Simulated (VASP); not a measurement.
Wanted: the native input for a VASP 6.6.1 run.

| Item | Value |
| --- | --- |
| Task | single point |
| Functional | LDA |
| Potentials or basis | VASP PAW LDA potentials, release 64 (Bi_d, Te) |
| Cutoff | 500 eV |
| k mesh | 4 × 4 × 4 |
| Occupations | fermi-dirac, width 0.05 eV |
| Spin | no spin polarisation |
| Dipole correction | no |
| Further INCAR settings | ALGO = Normal; EDIFF = 1e-06; NBANDS = 24 |

The structure of BiTe3 lies in POSCAR:

```
BiTe3
1.0
    2.1583991894      1.2461523530      8.2915284248
   -2.1583991894      1.2461523530      8.2915284248
    0.0000000000     -2.4923047060      8.2915284248
Bi Te
1 3
Direct
    0.6074350000      0.6074350000      0.6074350000
    0.1948200000      0.1948200000      0.1948200000
    0.0227230000      0.0227230000      0.0227230000
    0.7765230000      0.7765230000      0.7765230000
```

One way to write it, as run:

INCAR

```
SYSTEM = BiTe3
PREC = Accurate
ENCUT = 500
EDIFF = 1E-6
ISMEAR = -1
SIGMA = 0.05
LREAL = .False.
LASPH = .True.
NELM = 120
ALGO = Normal
ISIF = 2
LWAVE = .False.
LCHARG = .False.
NBANDS = 24
GGA_COMPAT = .False.
```

KPOINTS

```
regular mesh
0
Gamma
  4 4 4
  0 0 0
```

Potentials or basis: VASP PAW LDA potentials, release 64 (Bi_d, Te).

Launch:

```console
$ cat potpaw_LDA.64/Bi_d/POTCAR potpaw_LDA.64/Te/POTCAR > POTCAR
$ mpirun -np 1 vasp_std > vasp.out
```

Results of the run:

```yaml
Pressure: -3.6 GPa
Largest_force: 0.198 eV/Å
Band_gap_on_the_k_mesh: zero (an odd number of electrons rules out a gap without spin polarisation)
```

Caveat: the k points lie up to 0.42 Å⁻¹ apart, too coarse for converged energies and pressures of a metal; spin-orbit coupling is left out, which moves the levels of the heavy elements; an odd number of electrons without spin polarisation forces a metal; a magnetic or distorted state may lie lower.

Run time: 74 s on 1 thread of Intel Xeon 8481C, with other jobs on the host, peak memory 0.41 GiB.
